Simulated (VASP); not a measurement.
# GaPH2 in VASP: notebook, part 2 of 2

VASP 6.6.1. The steps go on from the part before.

**4. Single point, PBE+D3(BJ) (biaxial strain -0.020, then relaxed in part)**

The input, INCAR:

```
  ALGO = Normal
  DIPOL = 0.5 0.5 0.501
  EDIFF = 1E-6
  ENCUT = 400
  GGA = PE
  GGA_COMPAT = F
  IDIPOL = 3
  ISIF = 2
  ISMEAR = 0
  IVDW = 12
  LASPH = T
  LCHARG = F
  LDIPOL = T
  LREAL = F
  LWAVE = F
  NBANDS = 18
  NELM = 120
  NELMDL = -8
  PREC = Accurate
  SIGMA = 0.02
```

The input, KPOINTS:

```
k-points
0
Gamma
  9 9 1
```

The input, POSCAR:

```
GaPH2
1.0
    3.8003097535      0.0000000000      0.0000000000
   -1.9001548768      3.2911647888      0.0000000000
    0.0000000000      0.0000000000     32.0000000000
Ga P H
1 1 2
Direct
    0.3333333333      0.6666666667      0.5128647079
    0.6666666667      0.3333333333      0.4873898023
    0.3333333333      0.6666666667      0.5614493663
    0.6666666667      0.3333333333      0.4429836235
```

Potentials or basis: VASP PAW PBE potentials, release 64 (Ga_d, P, H).

Run with:

```console
> cat potpaw_PBE.64/Ga_d/POTCAR potpaw_PBE.64/P/POTCAR potpaw_PBE.64/H/POTCAR > POTCAR
> mpirun -np 1 vasp_std > vasp.out
```

OUTCAR:

```text
EDIFF = 1E-6
   ENCUT = 400
   GGA = PE
   ISIF = 2
   ISMEAR = 0
   IVDW = 12
   LASPH = T
   LREAL = F
   NELM = 120
   NELMDL = -8
   PREC = Accurate
 IVDW          = 12

 ion  position               nearest neighbor table
   1  0.333  0.667  0.513-   3 1.55   2 2.34   2 2.34   2 2.34
   2  0.667  0.333  0.487-   4 1.42   1 2.34   1 2.34   1 2.34
   3  0.333  0.667  0.561-   1 1.55
   4  0.667  0.333  0.443-   2 1.42

  LATTYP: Found a hexagonal cell.
 ALAT       =     3.8003097535
 C/A-ratio  =     8.4203662532

  Lattice vectors:

 A1 = (   3.8003097535,   0.0000000000,   0.0000000000)
 A2 = (  -1.9001548768,   3.2911647888,   0.0000000000)
 A3 = (   0.0000000000,   0.0000000000,  32.0000000000)

Analysis of symmetry for initial positions (statically):
=====================================================================
 Subroutine PRICEL returns:
 Original cell was already a primitive cell.

 Routine SETGRP: Setting up the symmetry group for a
 hexagonal supercell.

 Subroutine GETGRP returns: Found  6 space group operations
 (whereof  6 operations were pure point group operations)
 out of a pool of 24 trial point group operations.

The static configuration has the point symmetry C_3v.

Analysis of symmetry for dynamics (positions and initial velocities):
=====================================================================
 Subroutine PRICEL returns:
 Original cell was already a primitive cell.

 Routine SETGRP: Setting up the symmetry group for a
 hexagonal supercell.

 Subroutine GETGRP returns: Found  6 space group operations
 (whereof  6 operations were pure point group operations)
 out of a pool of 24 trial point group operations.

The dynamic configuration has the point symmetry C_3v.

 Subroutine INISYM returns: Found  6 space group operations
 (whereof  6 operations are pure point group operations),
 and found     1 'primitive' translations

----------------------------------------------------------------------------------------

                                     Primitive cell

  volume of cell :     400.2383

  direct lattice vectors                    reciprocal lattice vectors
     3.800309754  0.000000000  0.000000000     0.263136445  0.151921898  0.000000000
    -1.900154877  3.291164789  0.000000000     0.000000000  0.303843795  0.000000000
     0.000000000  0.000000000 32.000000000     0.000000000  0.000000000  0.031250000

  length of vectors
     3.800309754  3.800309754 32.000000000     0.303843795  0.303843795  0.031250000

  position of ions in fractional coordinates (direct lattice)
     0.333333333  0.666666667  0.512864708
     0.666666667  0.333333333  0.487389802
     0.333333333  0.666666667  0.561449366
     0.666666667  0.333333333  0.442983623

  ion indices of the primitive-cell ions
   primitive index   ion index
                 1           1
                 2           2
                 3           3
                 4           4

----------------------------------------------------------------------------------------

 KPOINTS: k-points
[... 32 lines left out ...]
  0.333333  0.111111  0.000000     12.000000
  0.444444  0.111111  0.000000      6.000000
  0.222222  0.222222  0.000000      6.000000
  0.333333  0.222222  0.000000     12.000000
  0.333333  0.333333  0.000000      2.000000
   k-points           NKPTS =     12   k-points in BZ     NKDIM =     12   number of bands    NBANDS=     18
   number of dos      NEDOS =    301   number of ions     NIONS =      4
   total plane-waves  NPLWV = 164640
   dimension x,y,z NGX =    28 NGY =   28 NGZ =  210
   dimension x,y,z NGXF=    56 NGYF=   56 NGZF=  420
   ions per type =               1   1   2
   NGX,Y,Z   is equivalent  to a cutoff of  12.25, 12.25, 10.91 a.u.
   NGXF,Y,Z  is equivalent  to a cutoff of  24.50, 24.50, 21.82 a.u.
 SYSTEM =  unknown system
   PREC   = accura    normal or accurate (medium, high low for compatibility)
   ISTART =      0    job   : 0-new  1-cont  2-samecut
   ICHARG =      2    charge: 1-file 2-atom 10-const
   ISPIN  =      1    spin polarized calculation?
   LNONCOLLINEAR =      F non collinear calculations
   LSORBIT =      F    spin-orbit coupling
   LASPH  =      T    aspherical Exc in radial PAW
   ENCUT  =  400.0 eV  29.40 Ry    5.42 a.u.   6.20  6.20 52.18*2*pi/ulx,y,z
   NELM   =    120;   NELMIN=  2; NELMDL= -8     # of ELM steps
   EDIFF  = 0.1E-05   stopping-criterion for ELM
   LREAL  =      F    real-space projection
   EDIFFG = 0.1E-04   stopping-criterion for IOM
   NSW    =      0    number of steps for IOM
   IBRION =     -1    ionic relax: 0-MD 1-quasi-New 2-CG
   NFREE  =      0    steps in history (QN), initial steepest desc. (CG)
   ISIF   =      2    stress and relaxation
   ISYM   =      2    0-nonsym 1-usesym 2-fastsym
   POTIM  = 0.5000    time-step for ionic-motion
   TEBEG  =    0.0;   TEEND  =   0.0 temperature during run
   PSTRESS=    0.0 pullay stress
   NELECT =      20.0000    total number of electrons
   NUPDOWN=      -1.0000    fix difference up-down
   EMIN   =  10.00;   EMAX   =-10.00  energy-range for DOS
   EFERMI =   0.00;   METHOD = LEGACY
   ISMEAR =     0;   SIGMA  =   0.02  broadening in eV -4-tet -1-fermi 0-gaus
   EFERMI_NEDOS =   21; number of points for ismear=-14 and -15
   IALGO  =     38    algorithm
   IMIX   =      4    mixing-type and parameters
     AMIX     =   0.40;   BMIX     =  1.00
     AMIX_MAG =   1.60;   BMIX_MAG =  1.00
  volume/ion in A,a.u.               =     100.06       675.24
  Fermi-wavevector in a.u.,A,eV,Ry     =   0.602993  1.139491  4.947079  0.363600
  Thomas-Fermi vector in A             =   1.655808
   LORBIT       =      0    0 simple, 1 ext, 2 COOP (PROOUT), +10 PAW based schemes
   GGA     = PE    functional components
   LHFCALC =     F    Hartree Fock is set to
   AEXX    =    0.0000 exact exchange contribution
   IVDW    =    12    specifies the selected vdW correction
   LEPSILON=     F    determine dielectric tensor
   LRPA    =     F    only Hartree local field effects (RPA)
 non-spin polarized calculation
 Gauss-broadening in eV      SIGMA  =   0.02
  energy-cutoff  :      400.00
  volume of cell :      400.24
 maximum number of plane-waves:      7305
 NGX is ok and might be reduce to    28
   NGX = 13   NGY = 13   NGZ =105

 dipolmoment           0.000000      0.000000     -0.000007 electrons x Angstroem

 number of electron      20.0000007 magnetization

 dipolmoment           0.000000      0.000000      0.112531 electrons x Angstroem

 Free energy of the ion-electron system (eV)
  ---------------------------------------------------
  ext. energy  EPLUGINS =         0.00000000
  ---------------------------------------------------
  free energy    TOTEN  =       -15.40287408 eV

  energy without entropy =      -15.40287408  energy(sigma->0) =      -15.40287408

 E-fermi :  -4.0694     XC(G=0):  -1.6275

 val. band max:       -4.1846797871   @ k =   0.0000   0.0000   0.0000
 cond. band min:      -1.4509765896   @ k =   0.0000   0.0000   0.0000
 fundamental gap:      2.7337031976
 Fermi energy:        -4.0693742230

 k-point     1 :       0.0000    0.0000    0.0000
  band No.  band energies     occupation
      1     -18.0322      2.00000
      2     -18.0239      2.00000
      3     -18.0239      2.00000
      4     -17.8679      2.00000
      5     -17.8679      2.00000
      6     -15.8151      2.00000
[... 229 lines left out ...]
      5     -17.8864      2.00000
      6     -14.0798      2.00000
[... 10 lines left out ...]
     17       4.4848      0.00000
     18       4.7626      0.00000

------------------------ aborting loop because EDIFF is reached ----------------------------------------

 vacuum level on the upper side and lower side of the slab       (xc-potential included)         0.790        -0.806

 Edisp (eV)   -0.37519

 E8    (eV) :    -0.1542

  FORCE on cell =-STRESS in cart. coord.  units (eV):
  Direction    XX          YY          ZZ          XY          YZ          ZX
  --------------------------------------------------------------------------------------
  -------------------------------------------------------------------------------------
  Total       0.84777     0.84777    -0.22636    -0.00000     0.00000    -0.00000
  in kB       3.39368     3.39368    -0.90615    -0.00000     0.00000    -0.00000
  external pressure =        1.96 kB  Pullay stress =        0.00 kB

 VOLUME and BASIS-vectors are now :
 -----------------------------------------------------------------------------
  energy-cutoff  :      400.00
  volume of cell :      400.24
      direct lattice vectors                 reciprocal lattice vectors
     3.800309754  0.000000000  0.000000000     0.263136445  0.151921898  0.000000000
    -1.900154877  3.291164789  0.000000000     0.000000000  0.303843795  0.000000000
     0.000000000  0.000000000 32.000000000     0.000000000  0.000000000  0.031250000

 POSITION                                       TOTAL-FORCE (eV/Angst)
 -----------------------------------------------------------------------------------
     -0.00000      2.19411     16.41167         0.000000     -0.000000      0.028004
      1.90015      1.09705     15.59647        -0.000000      0.000000     -0.032596
     -0.00000      2.19411     17.96638        -0.000000     -0.000000     -0.023099
      1.90015      1.09705     14.17548        -0.000000     -0.000000      0.027691
 -----------------------------------------------------------------------------------
    total drift:                                0.000004     -0.000002      0.000555

  FREE ENERGIE OF THE ION-ELECTRON SYSTEM (eV)
  ---------------------------------------------------
  free  energy   TOTEN  =       -15.7780650728 eV

  energy  without entropy=      -15.7780650728  energy(sigma->0) =      -15.77806507

 vacuum level on the upper side and lower side of the slab         1.839         0.212
```

stdout:

```text
POSCAR found type information on POSCAR GaP H
 POSCAR found :  3 types and       4 ions
 scaLAPACK will be used
 LDA part: xc-table for (Slater+PW92), standard interpolation
 POSCAR, INCAR and KPOINTS ok, starting setup
 FFT: planning ... GRIDC
 FFT: planning ... GRID_SOFT
 FFT: planning ... GRID
 WAVECAR not read
 entering main loop
```

Run time: 2.5 min. Hardware: 1 thread of Intel Xeon 8481C, shared host; peak memory 0.45 GiB.

Results:

* Free energy: -15.7781 eV
* Largest force: 0.033 eV/Å
* Band gap on the k mesh: 2.73 eV
* Dispersion energy per atom: -0.094 eV

Forces on the atoms (eV/Å):
```
Ga   0.000  0.000  0.028
P    0.000  0.000 -0.033
H    0.000  0.000 -0.023
H    0.000  0.000  0.028
```

Caveat: the cell differs from its parent crystal (biaxial strain -0.020, then relaxed in part).

**5. The runs side by side**

| cell | k mesh | smearing | gap on the mesh (eV) | largest force (eV/Å) |
| --- | --- | --- | --- | --- |
| a = 3.955, b = 3.955, c = 32.000 Å, angles 90.0, 90.0, 120.0°, 4 atoms, atomic positions A | 9 × 9 × 1 | gaussian 0.02 eV | 2.23 | 0.02 |
| a = 3.740, b = 3.740, c = 32.000 Å, angles 90.0, 90.0, 120.0°, 4 atoms, atomic positions B | 6 × 6 × 1 | gaussian 0.1 eV | 2.85 | 0.91 |
| a = 3.800, b = 3.800, c = 32.000 Å, angles 90.0, 90.0, 120.0°, 4 atoms, atomic positions C | 9 × 9 × 1 | gaussian 0.02 eV | 2.73 | 0.03 |

Alike in all rows: task single point; level PBE+D3(BJ); potentials or basis VASP PAW PBE potentials, release 64 (Ga_d, P, H); no spin polarisation; cutoff (eV) 400.

Absolute energies hang on the potentials; compare differences alone.
